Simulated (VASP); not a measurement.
Here is a VASP 6.6.1 calculation.

Contents of INCAR:

```
SYSTEM = Al2H
PREC = Accurate ; ENCUT = 500
EDIFF = 1E-6 ; ISMEAR = 0
SIGMA = 0.1 ; LREAL = .FALSE.
LASPH = .TRUE. ; NELM = 120
ALGO = Normal ; ISIF = 2
LWAVE = .FALSE. ; LCHARG = .FALSE.
GGA = PE ; NBANDS = 26
GGA_COMPAT = .FALSE.
```

Contents of KPOINTS:

```
Automatic mesh
0
G
  4 4 2
  0 0 0
```

Contents of POSCAR:

```
Al2H
1.0
    3.9667410804     -2.4394490904      0.0000000000
    3.9667410804      2.4394490904      0.0000000000
   -0.0041571195      0.0000000000      7.9030600768
Al H
8 4
Direct
    0.6404128049      0.1459389453      0.5590780591
    0.1459389453      0.6404128049      0.0590780591
    0.3562445890      0.8583521837      0.7725472756
    0.8583521837      0.3562445890      0.2725472756
    0.7054733226      0.2024532700      0.9048475298
    0.2024532700      0.7054733226      0.4048475298
    0.0098702151      0.5136902146      0.7118413900
    0.5136902146      0.0098702151      0.2118413900
    0.3824571337      0.8724914468      0.0158369857
    0.8724914468      0.3824571337      0.5158369857
    0.9050564453      0.3993017777      0.0357725024
    0.3993017777      0.9050564453      0.5357725024
```

Potentials or basis: VASP PAW PBE potentials, release 64 (Al, H).

Run with:

```sh
$ cat potpaw_PBE.64/Al/POTCAR potpaw_PBE.64/H/POTCAR > POTCAR
$ mpirun -np 1 vasp_std > vasp.out
```

**Question.** Predict the band gap on the k mesh.

**Answer.** Zero (bands 14 and 15 overlap by 1.24 eV).

**Question.** Estimate the largest force.

**Answer.** 0.080 eV/Å.

**Question.** Predict the pressure.

**Answer.** 0.6 GPa.

Stress tensor (GPa, compression positive):
```
-1.23  0.00  1.38
 0.00  0.71  0.00
 1.38  0.00  2.29
```

Caveat: the k points lie up to 0.40 Å⁻¹ apart, too coarse for converged energies and pressures of a metal.

The PBE single point behind this (12 atoms in its input) took 36 s (wall time) on one MPI rank of Intel Xeon 8481C. The host was shared with other jobs, which can slow a run.
